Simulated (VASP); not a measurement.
**HC18Cl: single point with PBE**

The system is HC18Cl, a slab with vacuum.

```xyz
20
Lattice="7.3980 0.0000 0.0000 -3.6990 6.4069 0.0000 0.0000 0.0000 13.0000" Properties=species:S:1:pos:R:3 pbc="T T T"
C    -0.0300    0.0056    0.9448
C     1.2106    0.7276    0.9474
C    -1.2636    2.1416    0.9444
C    -0.0232    2.8646    0.9486
C    -2.4960    4.2774    0.9465
C    -1.2559    4.9999    0.9470
C     2.4367    0.0060    0.9472
C     3.6767    0.7286    0.9469
C     1.2037    2.1416    0.9503
C     2.4443    2.8646    0.9480
C    -0.0298    4.2783    0.9481
C     1.2105    5.0004    0.9471
C     4.9021    0.0063    0.9458
C     6.1422    0.7283    0.9436
C     3.6695    2.1416    0.9467
C     4.9092    2.8645    0.9456
C     2.4365    4.2777    0.9466
C     3.6767    4.9996    0.9458
Cl    7.5445    1.8130    4.7907
H     7.8665    2.1247    3.5789
```

| Quantity | Value |
| --- | --- |
| Program | VASP 6.6.1 |
| Task | single point |
| Functional | PBE |
| Potentials or basis | VASP PAW PBE potentials, release 64 (C, Cl, H) |
| Cutoff | 520 eV |
| k mesh | 2 × 2 × 1 |
| Occupations | gaussian, width 0.02 eV |
| Spin | no spin polarisation |

```yaml
Largest_force: 0.120 eV/Å
Band_gap_on_the_k_mesh: 0.15 eV
```

Forces in eV/Å, atoms in the order of the input:
```
C   -0.016 -0.004  0.003
C    0.019  0.000  0.003
C   -0.018  0.004  0.003
C    0.018  0.005  0.000
C   -0.012  0.001 -0.003
C    0.015 -0.003 -0.004
C   -0.020 -0.005  0.004
C    0.013 -0.001 -0.001
C   -0.016  0.002 -0.001
C    0.015  0.001  0.001
C   -0.026 -0.002  0.004
C    0.016 -0.001  0.000
C   -0.017 -0.001  0.002
C    0.019 -0.004 -0.002
C   -0.017  0.002 -0.002
C    0.017  0.003  0.001
C   -0.016  0.000 -0.003
C    0.018  0.000  0.000
Cl   0.033  0.031 -0.111
H   -0.025 -0.027  0.109
```

Levels at points of the mesh, in eV from the valence-band top:
```csv
k point,band 37,band 38,band 39,band 40,band 41,band 42,band 43,band 44
"(0.00, 0.00, 0.00)",-3.14,-2.79,-0.01,0.00,0.15,0.16,3.15,4.24
"(0.50, 0.00, 0.00)",-2.59,-2.56,-2.54,-2.36,1.88,2.53,2.55,2.59
"(0.00, 0.50, 0.00)",-2.60,-2.56,-2.55,-2.21,1.64,2.52,2.57,2.65
"(0.50, 0.50, 0.00)",-2.61,-2.54,-2.52,-2.27,1.73,2.49,2.51,2.68
```

It took 5.8 min on 1 thread of Intel(R) Xeon(R) Platinum 8375C CPU @ 2.90GHz (Ice Lake), on a shared host, peak memory 0.64 GiB.

Caveat: the k points lie up to 0.49 Å⁻¹ apart; there is no dipole correction, which matters where the two faces differ.
